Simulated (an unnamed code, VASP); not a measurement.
## Two plane-wave programs on SnO2

```xyz
3
Lattice="1.6168 0.9334 4.9183 -1.6168 0.9334 4.9183 0.0000 -1.8669 4.9183" Properties=species:S:1:pos:R:3 pbc="T T T"
Sn    0.0106    0.0212    7.3774
O    -0.0393   -0.0787    3.4656
O    -0.0393   -0.0787   11.2891
```

Change from the starting cell: mode 4 frozen in at -0.039 Å and mode 5 at -0.079 Å (largest displacements).

Alike in both runs: task single point; functional PBE; k mesh 12 × 12 × 12; occupations gaussian, width 0.05 eV; no spin polarisation.

|  | VASP | unnamed code |
| --- | --- | --- |
| version | VASP 6.6.1 | unnamed code |
| potentials or method | VASP PAW PBE potentials, release 64 (Sn_d, O) | scalar-relativistic, plane waves, PAW |
| plane-wave cutoff (eV) | 520 | 520 |
| valence electrons in the cell | 26 | 26 |

```tsv
	VASP	unnamed code	unnamed code less VASP
gap on the k mesh at the Fermi level (eV)	1.99	2.02	+0.023
least direct gap on the mesh (eV)	2.16	2.18	+0.017
pressure (GPa)	1.8	1.2	-0.59
traceless stress, the component that is largest in VASP (GPa)	0.99	0.97	-0.020
rms of the force components (eV/Å)	0.661	0.639	-0.0214
```

Atom by atom the forces differ by 0.033 eV/Å (rms over components).

How long it took:

- unnamed code: 92 s of wall time on 1 thread of an Arm Neoverse V1, started by `dft run input.yaml --threads 1 --pin off --max-ram 2048MiB --backend cpu --events-out ev --progress --plain --runs-dir out`.

Each run was timed once on a host shared with other jobs, which can slow it. A run may also have computed things that aren't shown. The unnamed code was a development build.
